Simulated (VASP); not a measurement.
Here is a VASP 6.6.1 calculation.

File INCAR:

```
SYSTEM = BaSr2S3
PREC = Accurate ; ENCUT = 500
EDIFF = 1E-7 ; ISMEAR = 0
SIGMA = 0.15 ; LREAL = .FALSE.
LASPH = .TRUE. ; NELM = 120
ALGO = Normal ; ISIF = 3
LWAVE = .FALSE. ; LCHARG = .FALSE.
GGA = PE ; IBRION = 2
NSW = 36 ; EDIFFG = -0.08
GGA_COMPAT = .FALSE. ; NELMIN = 4
```

Contents of KPOINTS:

```
Automatic mesh
0
G
  3 3 1
  0 0 0
```

The input POSCAR:

```
BaSr2S3
1.0
    4.2721898300      0.0000000000      0.0000000000
   -2.1360949100      3.6998249200      0.0000000000
    0.0000000000      0.0000000000     10.8371018900
Ba Sr S
1 2 3
Direct
    0.0000000000      0.0000000000      0.0000000000
    0.0000000000      0.0000000000      0.2522521000
    0.0000000000      0.0000000000      0.7477479000
    0.3333333300      0.6666666700      0.0000000000
    0.6666666700      0.3333333300      0.0000000000
    0.0000000000      0.0000000000      0.5000000000
```

Potentials or basis: VASP PAW PBE potentials, release 64 (Ba_sv, Sr_sv, S).

Launch:

```sh
$ cat potpaw_PBE.64/Ba_sv/POTCAR potpaw_PBE.64/Sr_sv/POTCAR potpaw_PBE.64/S/POTCAR > POTCAR
$ mpirun -np 1 vasp_std > vasp.out
```

What does it give for the band gap on the k mesh?

Zero (bands 24 and 25 overlap by 0.83 eV).

What does it give for the relaxed volume?

52.83 Å³/atom.

The path:
```
step  energy change (eV)  largest force (eV/Å)  pressure (GPa)  volume (Å³)
   1              0.0000                4.1245           31.40       171.30
   2             -9.0374                2.1164           -2.24       348.30
   3             -9.2732                2.2985           -0.25       293.40
   4             -9.2963                2.2512           -0.86       304.82
   5             -9.2950                2.2634           -0.71       301.66
   6             -9.6856                1.2215            0.09       296.00
   7             -9.7432                0.3607            0.77       292.79
   8             -9.9526                0.0694            0.56       299.70
   9            -10.0446                0.1037            0.47       306.40
  10            -10.0186                0.3951            0.64       319.01
  11            -10.0567                0.3058            0.54       312.87
  12            -10.0587                0.2841            0.53       311.65
  13            -10.0594                0.3367           -0.34       322.34
  14            -10.0721                0.0459            0.07       316.96
```

Caveat: the k points lie up to 0.48 Å⁻¹ apart in the final cell, too coarse for converged energies and pressures of a metal; the volume moved by over 15 % at a fixed basis, so the end points are rough; spin-orbit coupling is left out, which moves the levels of the heavy elements; the relaxation stopped at a loose force limit of 0.08 eV/Å, so its end isn't a converged minimum.

The PBE cell relaxation behind this (6 atoms in its input) took 6 min of wall time on one MPI rank of Intel Xeon 8481C. The host was shared with other jobs.
